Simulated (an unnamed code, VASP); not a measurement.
## TlCl: VASP beside the unnamed code

Contents of INCAR:

```
SYSTEM = TlCl
PREC     = Accurate       ! precision mode
ENCUT    = 500            ! plane-wave cutoff, eV
EDIFF    = 1E-6           ! SCF threshold, eV
ISMEAR   = -1             ! smearing method
SIGMA    = 0.05           ! smearing width, eV
LREAL    = .False.        ! projectors in reciprocal space
LASPH    = .True.         ! aspherical terms in the spheres
NELM     = 120            ! most SCF steps
ALGO     = Normal         ! electronic algorithm
ISIF     = 2              ! what is computed and relaxed
LWAVE    = .False.        ! write WAVECAR
LCHARG   = .False.        ! write CHGCAR
GGA      = PS             ! functional
NBANDS   = 17             ! bands
GGA_COMPAT= .False.
```

The input KPOINTS:

```
Automatic mesh
0
Gamma
  7 7 7
  0 0 0
```

Contents of POSCAR:

```
TlCl
1.0
    3.8844531542      0.0000000000      0.0000000000
    0.0000000000      3.8844531542      0.0000000000
    0.0000000000      0.0000000000      3.8844531542
Tl Cl
1 1
Direct
    0.0000000000      0.0000000000      0.0000000000
    0.5000000000      0.5000000000      0.5000000000
```

The input input.yaml:

```yaml
crystal:
  lattice:
    - [3.8844531542, 0.0, 0.0]
    - [0.0, 3.8844531542, 0.0]
    - [0.0, 0.0, 3.8844531542]
  atoms:
    - { symbol: Tl, position: [0.0, 0.0, 0.0] }
    - { symbol: Cl, position: [0.5, 0.5, 0.5] }
kpoints:
  mp_grid: { grid: [7, 7, 7] }
scf:
  occupations: { method: fermi_dirac, width: 0.05 }
hamiltonian:
  xc: pbesol
  pseudopotentials: { kind: all_electron, lapw: { basis_error: 0.0005 } }
output:
  forces: true
  stress: true
  eigenvalues: true
```

Change from the starting cell: volume scaled by 1.04.

Alike in both runs: task single point; functional PBEsol; k mesh 7 × 7 × 7; occupations fermi-dirac, width 0.05 eV; no spin polarisation.

|  | VASP | unnamed code |
| --- | --- | --- |
| version | VASP 6.6.1 | unnamed code |
| potentials or method | VASP PAW PBE potentials, release 64 (Tl_d, Cl), cutoff 500 eV | all-electron LAPW, scalar-relativistic |

The unnamed code gave:

```
gap on the k mesh at the Fermi level (eV) : 2.47
least direct gap on the mesh (eV)         : 2.47
pressure (GPa)                            : -2.1
```

Q: Estimate VASP's values.

A: gap on the k mesh at the Fermi level (eV): 2.47; least direct gap on the mesh (eV): 2.47; pressure (GPa): -2.2.

VASP's potentials were made for PBE, not for PBEsol. The unnamed code ran all-electron here, and VASP with PAW potentials.

Spin-orbit coupling is off throughout.

Run times:

|  | VASP | unnamed code |
| --- | --- | --- |
| wall time | not given | 6.2 s |
| run on | 1 core | 1 thread |
| processor | AMD EPYC 7R13 | Arm Neoverse V2 |
| launch command | `mpirun -np 1 vasp_std > vasp.out` | `dft run input.yaml --threads 1 --pin off --max-ram 3072MiB --backend cpu --events-out ev --progress --plain --runs-dir out` |

Each time is that of a single run on a host shared with other jobs, which can slow it. A time includes anything else that the run computed. The unnamed code was a development build. These times show the scale of the cost.
